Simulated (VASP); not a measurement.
The system is Sn2Ge3.

```
CELL_PARAMETERS angstrom
5.08221 0.00000 0.00000
0.00000 5.08221 0.00000
0.00000 0.00000 5.08221
ATOMIC_POSITIONS crystal
Sn 0.00000 0.00000 0.00000
Sn 0.50000 0.50000 0.50000
Ge 0.00000 0.50000 0.50000
Ge 0.50000 0.00000 0.50000
Ge 0.50000 0.50000 0.00000
```

The cell was generated, and may not be a known phase.

- Program: VASP 6.6.1
- Task: relaxation of cell and atoms
- Functional: PBE
- Potentials or basis: VASP PAW PBE potentials, release 64 (Sn_d, Ge_d)
- Cutoff: 500 eV
- k mesh: 3 × 3 × 3
- Occupations: gaussian, width 0.2 eV
- Spin: no spin polarisation

At the start: pressure 7.2 GPa; volume 26.25 Å³/atom.

Problem. How do energy, volume and symmetry change on relaxing?

Solution. Over 3 steps the energy falls by 87.0 meV/atom and the volume is 30.60 Å³/atom (+16.6 %); space group Pm-3m (No. 221, to 0.1 Å) before and after.

Step by step:
| step | energy change (eV) | largest force (eV/Å) | pressure (GPa) | volume (Å³) |
| --- | --- | --- | --- | --- |
| 1 | 0.0000 | 0.0000 | 7.21 | 131.27 |
| 2 | -0.4324 | 0.0000 | -0.42 | 155.03 |
| 3 | -0.4351 | 0.0000 | 0.01 | 153.02 |

Final structure:
```xyz
5
Lattice="5.3487 0.0000 0.0000 0.0000 5.3487 0.0000 0.0000 0.0000 5.3487" Properties=species:S:1:pos:R:3 pbc="T T T"
Sn    0.0000    0.0000    0.0000
Sn    2.6744    2.6744    2.6744
Ge    0.0000    2.6744    2.6744
Ge    2.6744    0.0000    2.6744
Ge    2.6744    2.6744    0.0000
```

Caveat: the k points lie up to 0.39 Å⁻¹ apart in the final cell; the volume moved by over 15 % at a fixed basis, so the end points are rough.

Cost: the PBE cell relaxation behind this (5 atoms in its input) took 1.7 min (wall time) on one MPI rank of Intel Xeon 8481C. The command was `mpirun -np 1 vasp_std > vasp.out`. The host was shared with other jobs.
